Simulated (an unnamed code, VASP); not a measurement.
# BaZrO3 in VASP and in the unnamed code

```
Ba Zr O
1.0
     4.24741    0.00000    0.00000
     0.00000    4.24741    0.00000
     0.00000    0.00000    4.24741
Ba Zr O
1 1 3
Cartesian
  0.0000 0.0000 0.0000
  2.1237 2.1237 2.1237
  2.1237 2.1237 0.0000
  2.1237 0.0000 2.1237
  0.0000 2.1237 2.1237
```

Change from the starting cell: hydrostatic strain +1.0%.

Alike in both runs: task single point; functional r2SCAN; k mesh 6 × 6 × 6; non-collinear spin, spin-orbit coupling.

|  | VASP | unnamed code |
| --- | --- | --- |
| version | VASP 6.6.1 | unnamed code |
| potentials or method | VASP PAW PBE potentials, release 64 (Ba_sv, Zr_sv, O) | plane waves, PAW |
| plane-wave cutoff (eV) | 520 | 500 |
| occupations | gaussian, width 0.01 eV | fixed |
| valence electrons in the cell | 40 | 40 |

```tsv
	VASP	unnamed code	unnamed code less VASP
pressure (GPa)	-3.7	-4.6	-0.91
```

VASP's potentials were made for PBE, not for r2SCAN.

Run times:

- unnamed code: 5.9 s of wall time on 1 NVIDIA H100 GPU, with 2 threads of an AMD EPYC 7R13 (Zen 3).

Each run was timed once on a host shared with other jobs, which can slow it. A run may also have computed things that aren't shown. The unnamed code was a development build.
